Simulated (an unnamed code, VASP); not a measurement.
# Two plane-wave programs on Cr

```
CELL_PARAMETERS angstrom
2.28222 0.00000 0.00000
0.00000 2.28222 0.00000
0.00000 0.00000 2.28222
ATOMIC_POSITIONS crystal
Cr 0.00000 0.00000 0.00000
```

Alike in both runs: task single point; functional LDA; k mesh 15 × 15 × 15; occupations fermi-dirac, width 0.1 eV; no spin polarisation.

|  | VASP | unnamed code |
| --- | --- | --- |
| version | VASP 6.6.1 | unnamed code |
| potentials or method | VASP PAW LDA potentials, release 64 (Cr_pv), cutoff 520 eV | plane waves (420 eV) with PAW, scalar-relativistic |
| valence electrons in the cell | 12 | 14 |

The unnamed code gave:

* pressure (GPa): 0.4

Question: Which values does VASP return?

Answer: Pressure (GPa): 0.9.

LDA's correlation is that of Perdew and Zunger in VASP and of Perdew and Wang (1992) in the unnamed code. VASP's potentials hold 12 valence electrons a cell and the unnamed code's 14, so a difference there can come from the potentials and not from the codes.

Cost of the runs:

- unnamed code: 0.75 s of wall time on 2 threads of an Intel Xeon Platinum 8375C (Ice Lake), started by `dft run input.yaml --threads 2 --pin off --max-ram 5120MiB --backend cpu --events-out ev --progress --plain --runs-dir out`.

Each run was timed once on a shared host, so it is rough. A time includes anything else that the run computed. The unnamed code was a development build. These times show the scale of the cost.
